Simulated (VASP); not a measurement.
# WF (P6_3/mmc) in VASP: single point with PBE

Aim: the single point of WF with PBE.

All numbers are computed with VASP 6.6.1; they aren't measurements. Logs are shortened: lines on timing, memory, paths and dates and some standing lists are left out, and cuts for length are marked.

### 1 The cell of the first run

The structure is hexagonal, space group P6_3/mmc (No. 194). The conventional cell has a = 2.807 Å, b = 2.807 Å, c = 17.851 Å, α = 90.00°, β = 90.00°, γ = 120.00°. W (site symmetry 3m) has 3 F at 2.22 Å and 7 W at 2.62 to 2.81 Å within 2.9 Å. F (site symmetry 3m) has 3 W at 2.22 Å and 6 F at 2.81 Å within 2.9 Å.

### 2 Single point, PBE

POSCAR

```
WF
1.0
    2.8067329843      0.0000000000      0.0000000000
   -1.4033664921      2.4307020661      0.0000000000
    0.0000000000      0.0000000000     17.8507881894
W F
4 4
Direct
    0.3333333333      0.6666666667      0.1766586203
    0.6666666667      0.3333333333      0.6766586203
    0.3333333333      0.6666666667      0.3233413797
    0.6666666667      0.3333333333      0.8233413797
    0.3333333333      0.6666666667      0.5913254892
    0.6666666667      0.3333333333      0.0913254892
    0.3333333333      0.6666666667      0.9086745108
    0.6666666667      0.3333333333      0.4086745108
```

INCAR.step1

```
ALGO     = Fast           # electronic algorithm
EDIFF    = 1E-6           # SCF threshold, eV
ENCUT    = 520            # plane-wave cutoff, eV
GGA      = PE             # functional
ISIF     = 2              # what is computed and relaxed
ISMEAR   = 0              # smearing method
LASPH    = True           # aspherical terms in the spheres
LCHARG   = True           # write CHGCAR
LMAXMIX  = 4              # l up to which the mixer works
LREAL    = False          # projectors in reciprocal space
LWAVE    = False          # write WAVECAR
NBANDS   = 52             # bands
NELM     = 60             # most SCF steps
PREC     = Accurate       # precision mode
SIGMA    = 0.1            # smearing width, eV
```

KPOINTS.step1

```
k-points
0
Gamma
  18 18 4
```

INCAR.step2

```
ALGO     = Fast           # electronic algorithm
EDIFF    = 1E-6           # SCF threshold, eV
ENCUT    = 520            # plane-wave cutoff, eV
GGA      = PE             # functional
ICHARG   = 11             # starting density
ISIF     = 2              # what is computed and relaxed
ISMEAR   = -5             # smearing method
LASPH    = True           # aspherical terms in the spheres
LCHARG   = False          # write CHGCAR
LMAXMIX  = 4              # l up to which the mixer works
LORBIT   = 10             # projections on sites
LREAL    = False          # projectors in reciprocal space
LWAVE    = False          # write WAVECAR
NBANDS   = 52             # bands
NEDOS    = 2001           # points of the DOS
NELM     = 60             # most SCF steps
PREC     = Accurate       # precision mode
SIGMA    = 0.1            # smearing width, eV
```

KPOINTS.step2

```
k-points
0
Gamma
  27 27 6
```

Potentials or basis: VASP PAW PBE potentials, release 64 (W_sv, F).

Command:

```console
$ cat potpaw_PBE.64/W_sv/POTCAR potpaw_PBE.64/F/POTCAR > POTCAR
$ cp INCAR.step1 INCAR
$ cp KPOINTS.step1 KPOINTS
$ mpirun -np 1 vasp_std > vasp.out
$ cp INCAR.step2 INCAR
$ cp KPOINTS.step2 KPOINTS
$ mpirun -np 1 vasp_std > vasp.out
```

OUTCAR:

```text
EDIFF = 1E-6
   ENCUT = 520
   GGA = PE
   ICHARG = 11
   ISIF = 2
   ISMEAR = -5
   LASPH = True
   LORBIT = 10
   LREAL = False
   NELM = 60
   PREC = Accurate

 ion  position               nearest neighbor table
   1  0.333  0.667  0.177-   6 2.22   6 2.22   6 2.22   3 2.62
   2  0.667  0.333  0.677-   5 2.22   5 2.22   5 2.22   4 2.62
   3  0.333  0.667  0.323-   8 2.22   8 2.22   8 2.22   1 2.62
   4  0.667  0.333  0.823-   7 2.22   7 2.22   7 2.22   2 2.62
   5  0.333  0.667  0.591-   2 2.22   2 2.22   2 2.22
   6  0.667  0.333  0.091-   1 2.22   1 2.22   1 2.22
   7  0.333  0.667  0.909-   4 2.22   4 2.22   4 2.22
   8  0.667  0.333  0.409-   3 2.22   3 2.22   3 2.22

  LATTYP: Found a hexagonal cell.
 ALAT       =     2.8067329843
 C/A-ratio  =     6.3599880321

  Lattice vectors:

 A1 = (   2.8067329843,   0.0000000000,   0.0000000000)
 A2 = (  -1.4033664921,   2.4307020661,   0.0000000000)
 A3 = (   0.0000000000,   0.0000000000,  17.8507881894)

Analysis of symmetry for initial positions (statically):
=====================================================================
 Subroutine PRICEL returns:
 Original cell was already a primitive cell.

 Routine SETGRP: Setting up the symmetry group for a
 hexagonal supercell.

 Subroutine GETGRP returns: Found 24 space group operations
 (whereof 12 operations were pure point group operations)
 out of a pool of 24 trial point group operations.

The static configuration has the point symmetry D_3d.
 The point group associated with its full space group is D_6h.

Analysis of symmetry for dynamics (positions and initial velocities):
=====================================================================
 Subroutine PRICEL returns:
 Original cell was already a primitive cell.

 Routine SETGRP: Setting up the symmetry group for a
 hexagonal supercell.

 Subroutine GETGRP returns: Found 24 space group operations
 (whereof 12 operations were pure point group operations)
 out of a pool of 24 trial point group operations.

The dynamic configuration has the point symmetry D_3d.
 The point group associated with its full space group is D_6h.

 Subroutine INISYM returns: Found 24 space group operations
 (whereof 12 operations are pure point group operations),
 and found     1 'primitive' translations

----------------------------------------------------------------------------------------

                                     Primitive cell

  volume of cell :     121.7840

  direct lattice vectors                    reciprocal lattice vectors
     2.806732984  0.000000000  0.000000000     0.356286118  0.205701886  0.000000000
    -1.403366492  2.430702066  0.000000000     0.000000000  0.411403773  0.000000000
     0.000000000  0.000000000 17.850788189     0.000000000  0.000000000  0.056019935

  length of vectors
     2.806732984  2.806732984 17.850788189     0.411403773  0.411403773  0.056019935

  position of ions in fractional coordinates (direct lattice)
     0.333333333  0.666666667  0.176658620
     0.666666667  0.333333333  0.676658620
     0.333333333  0.666666667  0.323341380
     0.666666667  0.333333333  0.823341380
     0.333333333  0.666666667  0.591325489
     0.666666667  0.333333333  0.091325489
     0.333333333  0.666666667  0.908674511
     0.666666667  0.333333333  0.408674511

  ion indices of the primitive-cell ions
   primitive index   ion index
                 1           1
                 2           2
                 3           3
                 4           4
                 5           5
                 6           6
                 7           7
                 8           8

----------------------------------------------------------------------------------------

 KPOINTS: k-points

Automatic generation of k-mesh.
 Grid dimensions read from file:
 generate k-points for:   27   27    6

 Generating k-lattice:

  Cartesian coordinates                     Fractional coordinates (reciprocal lattice)
     0.013195782  0.007618588  0.000000000     0.037037037  0.000000000  0.000000000
     0.000000000  0.015237177  0.000000000     0.000000000  0.037037037  0.000000000
     0.000000000  0.000000000  0.009336656     0.000000000  0.000000000  0.166666667

  Length of vectors
     0.015237177  0.015237177  0.009336656

  Shift w.r.t. Gamma in fractional coordinates (k-lattice)
     0.000000000  0.000000000  0.000000000

 TETIRR: Found   4434 inequivalent tetrahedra from    26244

 Subroutine IBZKPT returns following result:
 ===========================================

 Found    300 irreducible k-points:

 Following reciprocal coordinates:
            Coordinates               Weight
  0.000000  0.000000  0.000000      1.000000
  0.037037  0.000000  0.000000      6.000000
  0.074074  0.000000  0.000000      6.000000
  0.111111  0.000000  0.000000      6.000000
  0.148148  0.000000  0.000000      6.000000
  0.185185  0.000000  0.000000      6.000000
[... 16 lines left out ...]
  0.333333  0.037037  0.000000     12.000000
  0.370370  0.037037  0.000000     12.000000
 [... further k-points ...]
   k-points           NKPTS =    300   k-points in BZ     NKDIM =    300   number of bands    NBANDS=     52
   number of dos      NEDOS =   2001   number of ions     NIONS =      8
   total plane-waves  NPLWV =  80640
   dimension x,y,z NGX =    24 NGY =   24 NGZ =  140
   dimension x,y,z NGXF=    48 NGYF=   48 NGZF=  280
   ions per type =               4   4
   NGX,Y,Z   is equivalent  to a cutoff of  14.22, 14.22, 13.04 a.u.
   NGXF,Y,Z  is equivalent  to a cutoff of  28.43, 28.43, 26.08 a.u.
 SYSTEM =  unknown system
   PREC   = accura    normal or accurate (medium, high low for compatibility)
   ISTART =      0    job   : 0-new  1-cont  2-samecut
   ICHARG =     11    charge: 1-file 2-atom 10-const
   ISPIN  =      1    spin polarized calculation?
   LNONCOLLINEAR =      F non collinear calculations
   LSORBIT =      F    spin-orbit coupling
   LASPH  =      T    aspherical Exc in radial PAW
   ENCUT  =  520.0 eV  38.22 Ry    6.18 a.u.   5.22  5.22 33.19*2*pi/ulx,y,z
   NELM   =     60;   NELMIN=  2; NELMDL=  0     # of ELM steps
   EDIFF  = 0.1E-05   stopping-criterion for ELM
   LREAL  =      F    real-space projection
   EDIFFG = 0.1E-04   stopping-criterion for IOM
   NSW    =      0    number of steps for IOM
   IBRION =     -1    ionic relax: 0-MD 1-quasi-New 2-CG
   NFREE  =      0    steps in history (QN), initial steepest desc. (CG)
   ISIF   =      2    stress and relaxation
   ISYM   =      2    0-nonsym 1-usesym 2-fastsym
   POTIM  = 0.5000    time-step for ionic-motion
   TEBEG  =    0.0;   TEEND  =   0.0 temperature during run
   PSTRESS=    0.0 pullay stress
   NELECT =      84.0000    total number of electrons
   NUPDOWN=      -1.0000    fix difference up-down
   EMIN   =  10.00;   EMAX   =-10.00  energy-range for DOS
   EFERMI =   0.00;   METHOD = LEGACY
   ISMEAR =    -5;   SIGMA  =   0.10  broadening in eV -4-tet -1-fermi 0-gaus
   EFERMI_NEDOS =   21; number of points for ismear=-14 and -15
   IALGO  =     68    algorithm
   IMIX   =      4    mixing-type and parameters
     AMIX     =   0.40;   BMIX     =  1.00
     AMIX_MAG =   1.60;   BMIX_MAG =  1.00
  volume/ion in A,a.u.               =      15.22       102.73
  Fermi-wavevector in a.u.,A,eV,Ry     =   1.446454  2.733401 28.466492  2.092228
  Thomas-Fermi vector in A             =   2.564520
   LORBIT       =     10    0 simple, 1 ext, 2 COOP (PROOUT), +10 PAW based schemes
   GGA     = PE    functional components
   LHFCALC =     F    Hartree Fock is set to
   AEXX    =    0.0000 exact exchange contribution
   IVDW    =     0    specifies the selected vdW correction
   LEPSILON=     F    determine dielectric tensor
   LRPA    =     F    only Hartree local field effects (RPA)
 non-spin polarized calculation
 RMM-DIIS sequential band-by-band and
 Fermi weights with tetrahedron method with Bloechl corrections
  energy-cutoff  :      520.00
  volume of cell :      121.78
 maximum number of plane-waves:      3310
 NGX is ok and might be reduce to    24

 number of electron      84.0000005 magnetization

 Free energy of the ion-electron system (eV)
  ---------------------------------------------------
  ext. energy  EPLUGINS =         0.00000000
  ---------------------------------------------------
  free energy    TOTEN  =       -64.87156427 eV

  energy without entropy =      -64.87156427  energy(sigma->0) =      -64.87156427

 E-fermi :   6.3011     XC(G=0): -10.8582

 val. band max:        6.3043884934   @ k =   0.1481   0.0741   0.3333
 cond. band min:       6.2949594353   @ k =   0.1481   0.1481   0.3333
 fundamental gap:     -0.0094290581
 Fermi energy:         6.3011286816

 k-point     1 :       0.0000    0.0000    0.0000
  band No.  band energies     occupation
      1     -68.5092      2.00000
      2     -68.5092      2.00000
      3     -68.4594      2.00000
      4     -68.4594      2.00000
      5     -33.2274      2.00000
      6     -33.2274      2.00000
[... 44 lines left out ...]
     51       8.7149      0.00000
     52       9.2362      0.00000

 k-point     2 :       0.0370    0.0000    0.0000
  band No.  band energies     occupation
      1     -68.5080      2.00000
      2     -68.5080      2.00000
      3     -68.4582      2.00000
      4     -68.4582      2.00000
      5     -33.2247      2.00000
      6     -33.2247      2.00000
[... 44 lines left out ...]
     51       8.7105      0.00000
     52       9.3004      0.00000
[... 1153 lines left out ...]
     51       9.4407      0.00000
     52       9.4909      0.00000

 k-point    24 :       0.3704    0.0370    0.0000
  band No.  band energies     occupation
      1     -68.4314      2.00000
      2     -68.4314      2.00000
      3     -68.3827      2.00000
      4     -68.3827      2.00000
      5     -33.0871      2.00000
      6     -33.0871      2.00000
[... 44 lines left out ...]
     51      10.0353      0.00000
     52      10.0839      0.00000

 [... further k-points ...]
[... 5 lines left out ...]
  --------------------------------------------------------------------------------------
  -------------------------------------------------------------------------------------
  Total        1.3994987      1.3994987     -0.9509893      0.0000000      0.0000000      0.0000000
  in kB       18.4116558     18.4116558    -12.5111141      0.0000000      0.0000000      0.0000000
  external PRESSURE =       8.1040658 kB  Pullay stress =       0.0000000 kB

 VOLUME and BASIS-vectors are now :
 -----------------------------------------------------------------------------
  energy-cutoff  :      520.00
  volume of cell :      121.78
      direct lattice vectors                 reciprocal lattice vectors
     2.806732984  0.000000000  0.000000000     0.356286118  0.205701886  0.000000000
    -1.403366492  2.430702066  0.000000000     0.000000000  0.411403773  0.000000000
     0.000000000  0.000000000 17.850788189     0.000000000  0.000000000  0.056019935

 POSITION                                       TOTAL-FORCE (eV/Angst)
 -----------------------------------------------------------------------------------
     -0.00000      1.62047      3.15350         0.000000     -0.000000      0.313760
      1.40337      0.81023     12.07889        -0.000000      0.000000      0.313760
     -0.00000      1.62047      5.77190         0.000000     -0.000000     -0.313760
      1.40337      0.81023     14.69729         0.000000      0.000000     -0.313760
     -0.00000      1.62047     10.55563        -0.000000      0.000000     -0.153996
      1.40337      0.81023      1.63023        -0.000000      0.000000     -0.153996
     -0.00000      1.62047     16.22056         0.000000      0.000000      0.153996
      1.40337      0.81023      7.29516        -0.000000     -0.000000      0.153996
 -----------------------------------------------------------------------------------
    total drift:                               -0.000000      0.000000     -0.000000

  FREE ENERGIE OF THE ION-ELECTRON SYSTEM (eV)
  ---------------------------------------------------
  free  energy   TOTEN  =       -64.8715642719 eV

  energy  without entropy=      -64.8715642719  energy(sigma->0) =      -64.87156427

 total charge

# of ion       s       p       d       tot
------------------------------------------
    1        2.378   6.239   3.349  11.966
    2        2.378   6.239   3.349  11.966
    3        2.378   6.239   3.349  11.966
    4        2.378   6.239   3.349  11.966
    5        1.744   4.317   0.000   6.061
    6        1.744   4.317   0.000   6.061
    7        1.744   4.317   0.000   6.061
    8        1.744   4.317   0.000   6.061
--------------------------------------------------
tot         16.488  42.224  13.397  72.110
```

It took 53 min on 1 thread of Oxide Virtual Turin-like, shared host; peak memory 1.2 GiB.

Results:

```
Valence electrons inside the program's atomic spheres : W 11.97; F 6.06
```

Caveat: spin-orbit coupling is left out, which moves the levels of the heavy elements.
